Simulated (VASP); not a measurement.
A run of VASP 6.6.1 is set up as follows.

The input INCAR:

```
SYSTEM = H18C8N4O5
PREC = Accurate ; ENCUT = 520
EDIFF = 1E-6 ; ISMEAR = 0
SIGMA = 0.02 ; LREAL = Auto
LASPH = .TRUE. ; NELM = 80
ALGO = Normal ; ISIF = 2
LWAVE = .FALSE. ; LCHARG = .FALSE.
GGA = PE ; IVDW = 12
NBANDS = 73
```

File KPOINTS:

```
Automatic mesh
0
G
  4 4 2
  0 0 0
```

POSCAR

```
H18C8N4O5
1.0
    5.1651507032     -2.4438160020      0.0268740403
    5.1651507032      2.4438160020      0.0268740403
   -0.1618683960      0.0000000000     11.4847280838
H C N O
18 8 4 5
Direct
    0.7587838405      0.3313096642      0.7669063638
    0.6686903358      0.2412161595      0.2330936362
    0.9309073073      0.0330017128      0.6021326295
    0.9669982872      0.0690926927      0.3978673705
    0.0876535400      0.1779674681      0.9455043869
    0.8220325319      0.9123464600      0.0544956131
    0.3846766956      0.9277708078      0.8655448593
    0.0722291922      0.6153233044      0.1344551407
    0.1624243865      0.3018550386      0.8276669567
    0.6981449614      0.8375756135      0.1723330433
    0.4337352035      0.8324809124      0.5291327299
    0.1675190876      0.5662647965      0.4708672701
    0.5509871720      0.8518242764      0.6702116343
    0.1481757236      0.4490128280      0.3297883657
    0.2561380374      0.1901036724      0.5967402798
    0.8098963276      0.7438619626      0.4032597202
    0.6339257619      0.4851103135      0.0408175879
    0.5148896865      0.3660742381      0.9591824121
    0.9136270114      0.8955513645      0.8285742675
    0.1044486355      0.0863729886      0.1714257325
    0.9726209426      0.1020928589      0.7794804083
    0.8979071411      0.0273790574      0.2205195917
    0.1193629105      0.9430024447      0.6641308898
    0.0569975553      0.8806370895      0.3358691102
    0.3542362713      0.9545594838      0.6124868126
    0.0454405162      0.6457637287      0.3875131874
    0.0717460078      0.6348077495      0.7730743098
    0.3651922505      0.9282539922      0.2269256902
    0.1645940265      0.1249733117      0.8586237384
    0.8750266883      0.8354059735      0.1413762616
    0.2564532701      0.6289147817      0.6865989776
    0.3710852183      0.7435467299      0.3134010224
    0.7278590595      0.9733457900      0.9112309871
    0.0266542100      0.2721409405      0.0887690129
    0.4479602065      0.5520397935      0.0000000000
```

Potentials or basis: VASP PAW PBE potentials, release 64 (H, C, N, O).

Command:

```sh
$ cat potpaw_PBE.64/H/POTCAR potpaw_PBE.64/C/POTCAR potpaw_PBE.64/N/POTCAR potpaw_PBE.64/O/POTCAR > POTCAR
$ mpirun -np 1 vasp_std > vasp.out
```

(1) Estimate the pressure.

(2) What does it give for the largest force?

(3) Predict the dispersion energy per atom.

(4) Estimate the band gap on the k mesh.

Results:

(1) 0.2 GPa.

(2) 0.294 eV/Å.

(3) -0.064 eV.

(4) 3.69 eV (least direct gap 3.78 eV).

Cost: the PBE+D3(BJ) single point behind this (35 atoms in its input) took 11 min of wall time on one MPI rank of Intel Xeon Platinum 8488C (Sapphire Rapids). The host was shared, so the time is rough.
